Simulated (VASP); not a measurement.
# Zn (I4_1/amd) in VASP: notebook

The runs below take Zn through single point, with PBE.

Everything below comes from runs of VASP 6.6.1. Logs are shortened: lines on timing, memory, paths and dates and some standing lists are left out, and cuts for length are marked.

### 1 The cell of the first run

The structure is tetragonal, space group I4_1/amd (No. 141). The conventional cell has a = 4.524 Å, b = 4.524 Å, c = 2.294 Å, α = 90.00°, β = 90.00°, γ = 90.00°. Within 3.0 Å of Zn (site symmetry -4m2) lie 10 Zn at 2.29 to 2.84 Å.

### 2 Single point, PBE

INCAR reads:

```
SYSTEM = Zn
PREC = Accurate ; ENCUT = 520
EDIFF = 1E-7 ; ISMEAR = -1
SIGMA = 0.05 ; LREAL = .FALSE.
LASPH = .TRUE. ; NELM = 100
ALGO = Normal ; ISIF = 2
LWAVE = .FALSE. ; LCHARG = .TRUE.
GGA = PE ; LELF = .TRUE.
LVHAR = .TRUE. ; NBANDS = 19
```

KPOINTS reads:

```
Automatic mesh
0
G
  18 18 18
  0 0 0
```

POSCAR reads:

```
Zn
1.0
   -2.2622397767      2.2622397767      1.1471481153
    2.2622397767     -2.2622397767      1.1471481153
    2.2622397767      2.2622397767     -1.1471481153
Zn
2
Direct
   -0.3750000000     -0.1250000000     -0.2500000000
    0.3750000000      0.1250000000      0.2500000000
```

Potentials or basis: VASP PAW PBE potentials, release 64 (Zn).

Started as:

```sh
$ cat potpaw_PBE.64/Zn/POTCAR > POTCAR
$ mpirun -np 1 vasp_std > vasp.out
```

OUTCAR:

```text
SYSTEM = Zn
   PREC = Accurate
   ENCUT = 520
   EDIFF = 1E-7
   ISMEAR = -1
   LREAL = .FALSE.
   LASPH = .TRUE.
   NELM = 100
   ISIF = 2
   GGA = PE

 ion  position               nearest neighbor table
   1  0.625  0.875  0.750-   2 2.33   2 2.33   2 2.33   2 2.33   2 2.84   2 2.84   2 2.84   2 2.84

   2  0.375  0.125  0.250-   1 2.33   1 2.33   1 2.33   1 2.33   1 2.84   1 2.84   1 2.84   1 2.84

  LATTYP: Found a body centered tetragonal cell.
 ALAT       =     4.5244795534
 C/A-ratio  =     0.5070851141

  Lattice vectors:

 A1 = (  -2.2622397767,   2.2622397767,   1.1471481153)
 A2 = (   2.2622397767,  -2.2622397767,   1.1471481153)
 A3 = (   2.2622397767,   2.2622397767,  -1.1471481153)

Analysis of symmetry for initial positions (statically):
=====================================================================
 Subroutine PRICEL returns:
 Original cell was already a primitive cell.

 Routine SETGRP: Setting up the symmetry group for a
 body centered tetragonal supercell.

 Subroutine GETGRP returns: Found 16 space group operations
 (whereof  4 operations were pure point group operations)
 out of a pool of 16 trial point group operations.

The static configuration has the point symmetry C_2h.
 The point group associated with its full space group is D_4h.

Analysis of symmetry for dynamics (positions and initial velocities):
=====================================================================
 Subroutine PRICEL returns:
 Original cell was already a primitive cell.

 Routine SETGRP: Setting up the symmetry group for a
 body centered tetragonal supercell.

 Subroutine GETGRP returns: Found 16 space group operations
 (whereof  4 operations were pure point group operations)
 out of a pool of 16 trial point group operations.

The dynamic configuration has the point symmetry C_2h.
 The point group associated with its full space group is D_4h.

 Subroutine INISYM returns: Found 16 space group operations
 (whereof  4 operations are pure point group operations),
 and found     1 'primitive' translations

----------------------------------------------------------------------------------------

                                     Primitive cell

  volume of cell :      23.4832

  direct lattice vectors                    reciprocal lattice vectors
    -2.262239777  2.262239777  1.147148115     0.000000000  0.221019896  0.435863506
     2.262239777 -2.262239777  1.147148115     0.221019896  0.000000000  0.435863506
     2.262239777  2.262239777 -1.147148115     0.221019896  0.221019896  0.000000000

  length of vectors
     3.398736002  3.398736002  3.398736002     0.488699080  0.488699080  0.312569334

  position of ions in fractional coordinates (direct lattice)
     0.625000000  0.875000000  0.750000000
     0.375000000  0.125000000  0.250000000

  ion indices of the primitive-cell ions
   primitive index   ion index
                 1           1
                 2           2

----------------------------------------------------------------------------------------

 KPOINTS: Automatic mesh

Automatic generation of k-mesh.
 Grid dimensions read from file:
 generate k-points for:   18   18   18

 Generating k-lattice:

  Cartesian coordinates                     Fractional coordinates (reciprocal lattice)
     0.000000000  0.012278883  0.024214639     0.055555556 -0.000000000  0.000000000
     0.012278883  0.000000000  0.024214639    -0.000000000  0.055555556  0.000000000
     0.012278883  0.012278883  0.000000000     0.000000000  0.000000000  0.055555556

  Length of vectors
     0.027149949  0.027149949  0.017364963

  Shift w.r.t. Gamma in fractional coordinates (k-lattice)
     0.000000000  0.000000000  0.000000000

 Subroutine IBZKPT returns following result:
 ===========================================

 Found    480 irreducible k-points:

 Following reciprocal coordinates:
            Coordinates               Weight
  0.000000  0.000000  0.000000      1.000000
  0.055556  0.000000  0.000000      8.000000
  0.111111  0.000000  0.000000      8.000000
  0.166667  0.000000  0.000000      8.000000
  0.222222 -0.000000  0.000000      8.000000
  0.277778 -0.000000  0.000000      8.000000
[... 16 lines left out ...]
 -0.277778  0.055556 -0.000000     16.000000
 -0.222222  0.055556 -0.000000     16.000000
 [... further k-points ...]
   k-points           NKPTS =    480   k-points in BZ     NKDIM =    480   number of bands    NBANDS=     19
   number of dos      NEDOS =    301   number of ions     NIONS =      2
   total plane-waves  NPLWV =  21952
   dimension x,y,z NGX =    28 NGY =   28 NGZ =   28
   dimension x,y,z NGXF=    56 NGYF=   56 NGZF=   56
   ions per type =               2
   NGX,Y,Z   is equivalent  to a cutoff of  13.70, 13.70, 13.70 a.u.
   NGXF,Y,Z  is equivalent  to a cutoff of  27.39, 27.39, 27.39 a.u.
 SYSTEM =  Zn
   PREC   = accura    normal or accurate (medium, high low for compatibility)
   ISTART =      0    job   : 0-new  1-cont  2-samecut
   ICHARG =      2    charge: 1-file 2-atom 10-const
   ISPIN  =      1    spin polarized calculation?
   LNONCOLLINEAR =      F non collinear calculations
   LSORBIT =      F    spin-orbit coupling
   LASPH  =      T    aspherical Exc in radial PAW
   ENCUT  =  520.0 eV  38.22 Ry    6.18 a.u.   6.32  6.32  6.32*2*pi/ulx,y,z
   NELM   =    100;   NELMIN=  2; NELMDL= -5     # of ELM steps
   EDIFF  = 0.1E-06   stopping-criterion for ELM
   LREAL  =      F    real-space projection
   EDIFFG = 0.1E-05   stopping-criterion for IOM
   NSW    =      0    number of steps for IOM
   IBRION =     -1    ionic relax: 0-MD 1-quasi-New 2-CG
   NFREE  =      0    steps in history (QN), initial steepest desc. (CG)
   ISIF   =      2    stress and relaxation
   ISYM   =      2    0-nonsym 1-usesym 2-fastsym
   POTIM  = 0.5000    time-step for ionic-motion
   TEBEG  =    0.0;   TEEND  =   0.0 temperature during run
   PSTRESS=    0.0 pullay stress
   NELECT =      24.0000    total number of electrons
   NUPDOWN=      -1.0000    fix difference up-down
   EMIN   =  10.00;   EMAX   =-10.00  energy-range for DOS
   EFERMI =   0.00;   METHOD = LEGACY
   ISMEAR =    -1;   SIGMA  =   0.05  broadening in eV -4-tet -1-fermi 0-gaus
   EFERMI_NEDOS =   21; number of points for ismear=-14 and -15
   IALGO  =     38    algorithm
   IMIX   =      4    mixing-type and parameters
     AMIX     =   0.40;   BMIX     =  1.00
     AMIX_MAG =   1.60;   BMIX_MAG =  1.00
  volume/ion in A,a.u.               =      11.74        79.24
  Fermi-wavevector in a.u.,A,eV,Ry     =   1.649022  3.116199 36.997942  2.719272
  Thomas-Fermi vector in A             =   2.738212
   LORBIT       =      0    0 simple, 1 ext, 2 COOP (PROOUT), +10 PAW based schemes
   GGA     = PE    functional components
   LHFCALC =     F    Hartree Fock is set to
   AEXX    =    0.0000 exact exchange contribution
   IVDW    =     0    specifies the selected vdW correction
   LEPSILON=     F    determine dielectric tensor
   LRPA    =     F    only Hartree local field effects (RPA)
 non-spin polarized calculation
  energy-cutoff  :      520.00
  volume of cell :       23.48
 maximum number of plane-waves:       653
 NGX is ok and might be reduce to    28

 number of electron      23.9999987 magnetization

 Free energy of the ion-electron system (eV)
  ---------------------------------------------------
  ext. energy  EPLUGINS =         0.00000000
  ---------------------------------------------------
  free energy    TOTEN  =        -0.55054375 eV

  energy without entropy =       -0.54660757  energy(sigma->0) =       -0.54857566

 E-fermi :   5.3231     XC(G=0): -12.9341

 val. band max:        5.2997299354   @ k =  -0.1667  -0.4444   0.1667
 cond. band min:       5.3288513127   @ k =  -0.3889   0.3889   0.2222
 fundamental gap:      0.0291213773
 Fermi energy:         5.3230918666

 k-point     1 :       0.0000    0.0000    0.0000
  band No.  band energies     occupation
      1      -7.4490      2.00000
      2      -4.6521      2.00000
      3      -4.4011      2.00000
      4      -4.3560      2.00000
      5      -4.1428      2.00000
      6      -2.6331      2.00000
[... 11 lines left out ...]
     18      24.8623      0.00000
     19      26.8003      0.00000

 k-point     2 :       0.0556    0.0000    0.0000
  band No.  band energies     occupation
      1      -7.3311      2.00000
      2      -4.6230      2.00000
      3      -4.4119      2.00000
      4      -4.2707      2.00000
      5      -4.1059      2.00000
      6      -2.7310      2.00000
[... 11 lines left out ...]
     18      25.1927      0.00000
     19      25.6961      0.00000

 k-point     3 :       0.1111    0.0000    0.0000
  band No.  band energies     occupation
      1      -6.9826      2.00000
      2      -4.5394      2.00000
      3      -4.3828      2.00000
      4      -4.0875      2.00000
      5      -3.9978      2.00000
      6      -2.9126      2.00000
[... 11 lines left out ...]
     18      22.6539      0.00000
     19      24.2208      0.00000

 k-point     4 :       0.1667    0.0000    0.0000
  band No.  band energies     occupation
      1      -6.4226      2.00000
      2      -4.4136      2.00000
      3      -4.3175      2.00000
      4      -3.8683      2.00000
      5      -3.8008      2.00000
      6      -3.1445      2.00000
[... 11 lines left out ...]
     18      21.6287      0.00000
     19      22.0296      0.00000

 k-point     5 :       0.2222   -0.0000    0.0000
  band No.  band energies     occupation
      1      -5.7038      2.00000
      2      -4.2722      2.00000
      3      -4.2394      2.00000
      4      -3.7039      2.00000
      5      -3.5210      2.00000
      6      -3.3809      2.00000
[... 11 lines left out ...]
     18      19.5474      0.00000
     19      20.1145      0.00000

 k-point     6 :       0.2778   -0.0000    0.0000
  band No.  band energies     occupation
      1      -4.9802      2.00000
      2      -4.1849      2.00000
      3      -4.1762      2.00000
      4      -3.6168      2.00000
      5      -3.5447      2.00000
      6      -3.3467      2.00000
[... 11 lines left out ...]
     18      17.6829      0.00000
     19      18.8838      0.00000

 k-point     7 :       0.3333    0.0000   -0.0000
  band No.  band energies     occupation
      1      -4.5542      2.00000
      2      -4.2108      2.00000
      3      -4.1391      2.00000
      4      -3.6989      2.00000
      5      -3.5429      2.00000
      6      -3.1094      2.00000
[... 11 lines left out ...]
     18      18.4280      0.00000
     19      18.8854      0.00000

 k-point     8 :       0.3889   -0.0000    0.0000
  band No.  band energies     occupation
      1      -4.4747      2.00000
      2      -4.3221      2.00000
      3      -4.0495      2.00000
      4      -3.8318      2.00000
      5      -3.4313      2.00000
      6      -3.2067      2.00000
[... 256 lines left out ...]
 k-point    20 :      -0.4444    0.0556   -0.0000
  band No.  band energies     occupation
      1      -4.4603      2.00000
      2      -4.3468      2.00000
      3      -4.0159      2.00000
      4      -3.8769      2.00000
      5      -3.3567      2.00000
      6      -3.2341      2.00000
[... 11 lines left out ...]
     18      20.6218      0.00000
     19      21.3374      0.00000

 k-point    21 :      -0.3889    0.0556   -0.0000
  band No.  band energies     occupation
      1      -4.5088      2.00000
      2      -4.2474      2.00000
      3      -4.0755      2.00000
      4      -3.7709      2.00000
      5      -3.4511      2.00000
      6      -3.1640      2.00000
[... 11 lines left out ...]
     18      18.8903      0.00000
     19      20.2249      0.00000

 k-point    22 :      -0.3333    0.0556    0.0000
  band No.  band energies     occupation
      1      -4.8402      2.00000
      2      -4.2030      2.00000
      3      -4.1170      2.00000
      4      -3.6594      2.00000
      5      -3.4749      2.00000
      6      -3.3397      2.00000
[... 11 lines left out ...]
     18      18.3370      0.00000
     19      19.1989      0.00000

 k-point    23 :      -0.2778    0.0556   -0.0000
  band No.  band energies     occupation
      1      -5.5157      2.00000
      2      -4.2445      2.00000
      3      -4.1914      2.00000
      4      -3.7457      2.00000
      5      -3.5630      2.00000
      6      -3.3286      2.00000
[... 11 lines left out ...]
     18      19.3241      0.00000
     19      20.6498      0.00000

 k-point    24 :      -0.2222    0.0556   -0.0000
  band No.  band energies     occupation
      1      -6.2492      2.00000
      2      -4.3679      2.00000
      3      -4.2801      2.00000
      4      -3.9100      2.00000
      5      -3.8121      2.00000
      6      -3.1213      2.00000
[... 11 lines left out ...]
     18      21.3284      0.00000
     19      22.0787      0.00000

 [... further k-points ...]
[... 5 lines left out ...]
  --------------------------------------------------------------------------------------
  -------------------------------------------------------------------------------------
  Total        8.0561219      8.0561219      8.1113151     -0.0000000     -0.0000000      0.0000000
  in kB      549.6419277    549.6419277    553.4075731     -0.0000000     -0.0000000      0.0000000
  external PRESSURE =     550.8971428 kB  Pullay stress =       0.0000000 kB

 VOLUME and BASIS-vectors are now :
 -----------------------------------------------------------------------------
  energy-cutoff  :      520.00
  volume of cell :       23.48
      direct lattice vectors                 reciprocal lattice vectors
    -2.262239777  2.262239777  1.147148115     0.000000000  0.221019896  0.435863506
     2.262239777 -2.262239777  1.147148115     0.221019896  0.000000000  0.435863506
     2.262239777  2.262239777 -1.147148115     0.221019896  0.221019896  0.000000000

 POSITION                                       TOTAL-FORCE (eV/Angst)
 -----------------------------------------------------------------------------------
      2.26224      1.13112      0.86036         0.000000      0.000000     -0.000000
     -0.00000      1.13112      0.28679        -0.000000     -0.000000      0.000000
 -----------------------------------------------------------------------------------
    total drift:                                0.000000      0.000000     -0.000000

  FREE ENERGIE OF THE ION-ELECTRON SYSTEM (eV)
  ---------------------------------------------------
  free  energy   TOTEN  =        -0.5505437505 eV

  energy  without entropy=       -0.5466075748  energy(sigma->0) =       -0.54857566
```

It took 2 min on 1 thread of Intel Xeon 6975P-C (Granite Rapids), shared host; peak memory 0.29 GiB.

Results:

* Free energy: -0.5505 eV
* Pressure: 55.1 GPa
* Band gap on the k mesh: zero (bands 12 and 13 overlap by 7.58 eV)

Stress tensor (GPa, compression positive):
```
54.96  0.00  0.00
 0.00 54.96  0.00
 0.00  0.00 55.34
```

Caveat: the cell stands under pressure.

### 3 Single point, PBE

INCAR reads:

```
SYSTEM = Zn
ALGO     = Normal         ! electronic algorithm
EDIFF    = 1E-6           ! SCF threshold, eV
ENCUT    = 520            ! plane-wave cutoff, eV
GGA      = PE             ! functional
ISIF     = 2              ! what is computed and relaxed
ISMEAR   = -1             ! smearing method
LASPH    = .True.         ! aspherical terms in the spheres
LCHARG   = .True.         ! write CHGCAR
LELF     = .True.         ! ELF
LREAL    = .False.        ! projectors in reciprocal space
LVHAR    = .True.       
LWAVE    = .False.        ! write WAVECAR
NBANDS   = 19             ! bands
NELM     = 60             ! most SCF steps
PREC     = Accurate       ! precision mode
SIGMA    = 0.05           ! smearing width, eV
```

KPOINTS reads:

```
k-points
0
Gamma
  18 18 18
  0 0 0
```

POSCAR reads:

```
Zn
1.0
   -2.2622729241      2.2622729241      1.1471950589
    2.2622729241     -2.2622729241      1.1471950589
    2.2622729241      2.2622729241     -1.1471950589
Zn
2
Direct
   -0.3750000000     -0.1250000000     -0.2500000000
    0.3750000000      0.1250000000      0.2500000000
```

Potentials or basis: VASP PAW PBE potentials, release 64 (Zn).

Started as:

```sh
$ cat potpaw_PBE.64/Zn/POTCAR > POTCAR
$ mpirun -np 1 vasp_std > vasp.out
```

Wall time 92 s (1 thread of Intel Xeon 6975P-C (Granite Rapids), shared host); peak memory 0.29 GiB.

The run converged. Its results:

```yaml
Free_energy: -0.5511 eV
Pressure: 55.0 GPa
Band_gap_on_the_k_mesh: zero (bands 12 and 13 overlap by 7.58 eV)
```

Stress tensor (GPa, compression positive):
```
54.91  0.00  0.00
 0.00 54.91  0.00
 0.00  0.00 55.28
```

Levels at points of the mesh, in eV from the Fermi level:
```tsv
k point	band 8	band 9	band 10	band 11	band 12	band 13	band 14	band 15	band 16	band 17
(0.00, 0.00, 0.00)	-7.94	-7.94	-7.66	-7.29	1.07	1.07	5.68	6.88	16.21	16.21
(0.50, 0.00, 0.00)	-7.87	-7.68	-7.47	-3.50	-1.12	2.89	3.88	6.58	7.47	11.56
(0.50, 0.50, 0.00)	-8.00	-7.79	-7.79	-7.42	-7.42	6.19	6.19	8.82	8.82	19.14
(0.50, 0.50, 0.50)	-7.91	-7.89	-7.89	-5.18	-5.18	-2.68	-2.68	17.37	17.37	23.39
```

Caveat: the cell stands under pressure.

The gap in the log of VASP goes by the Fermi energy; the results here count the filled bands.